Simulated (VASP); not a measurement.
Input of a VASP 6.6.1 run:

File INCAR:

```
SYSTEM = ZnSe4
ALGO     = Normal         ! electronic algorithm
EDIFF    = 1E-6           ! SCF threshold, eV
ENCUT    = 500            ! plane-wave cutoff, eV
GGA      = PE             ! functional
GGA_COMPAT= .FALSE.      
ISIF     = 2              ! what is computed and relaxed
ISMEAR   = 0              ! smearing method
LASPH    = .TRUE.         ! aspherical terms in the spheres
LCHARG   = .FALSE.        ! write CHGCAR
LREAL    = .FALSE.        ! projectors in reciprocal space
LWAVE    = .FALSE.        ! write WAVECAR
NBANDS   = 26             ! bands
NELM     = 120            ! most SCF steps
PREC     = Accurate       ! precision mode
SIGMA    = 0.2            ! smearing width, eV
```

The input KPOINTS:

```
k-points
0
G
  3 3 3
  0 0 0
```

Contents of POSCAR:

```
ZnSe4
1.0
    4.9056274127      0.0000000000      0.0000000000
    0.0000000000      4.9056274127      0.0000000000
    0.0000000000      0.0000000000      4.9056274127
Zn Se
1 4
Direct
    0.5000000000      0.5000000000      0.5000000000
    0.0000000000      0.0000000000      0.0000000000
    0.5000000000      0.5000000000      0.0000000000
    0.5000000000      0.0000000000      0.5000000000
    0.0000000000      0.5000000000      0.5000000000
```

Potentials or basis: VASP PAW PBE potentials, release 64 (Zn, Se).

The run is started by

```console
$ cat potpaw_PBE.64/Zn/POTCAR potpaw_PBE.64/Se/POTCAR > POTCAR
$ mpirun -np 1 vasp_std > vasp.out
```

(1) Estimate the pressure.

(2) Predict the band gap on the k mesh.

Results:

(1) 0.4 GPa.

(2) zero (bands 18 and 19 overlap by 0.51 eV).

Caveat: the k points lie up to 0.43 Å⁻¹ apart, too coarse for converged energies and pressures of a metal; semilocal functionals underestimate gaps, and a narrow one can read as zero.

Cost: the PBE single point behind this (5 atoms in its input) took 21 s of wall time on one MPI rank of Intel Xeon 8481C. The host was shared with other jobs, which can slow a run.
